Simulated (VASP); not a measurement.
Input of a VASP 6.6.1 run:

File INCAR:

```
PREC = Accurate
ENCUT = 500
EDIFF = 1E-6
ISMEAR = 0
SIGMA = 0.15
LREAL = F
LASPH = T
NELM = 120
ALGO = Normal
ISIF = 2
LWAVE = F
LCHARG = F
GGA = PE
NBANDS = 16
GGA_COMPAT = F
```

File KPOINTS:

```
Automatic mesh
0
Gamma
  14 14 14
```

File POSCAR:

```
InAs
1.0
    0.0378000000      3.0240000000      3.0240000000
    3.0618000000      0.0000000000      3.0618000000
    3.0240000000      3.0240000000      0.0378000000
In As
1 1
Direct
    0.0000000000      0.0000000000      0.0000000000
    0.7500000000      0.7500000000      0.7500000000
```

Potentials or basis: VASP PAW PBE potentials, release 64 (In_d, As).

Launch:

```sh
$ cat potpaw_PBE.64/In_d/POTCAR potpaw_PBE.64/As/POTCAR > POTCAR
$ mpirun -np 1 vasp_std > vasp.out
```

(1) What does it give for the largest force?

(2) What does it give for the pressure?

Answers

(1) 0.224 eV/Å.

(2) 4.0 GPa.

Caveat: the cell differs from its parent crystal (strain +0.0250 x Voigt [0, 0, 0, 0, 1, 0]).

Run time: the PBE single point behind this (2 atoms in its input) took 3.5 min of wall time on one MPI rank of Intel Xeon 6975P-C. The host was shared with other jobs.
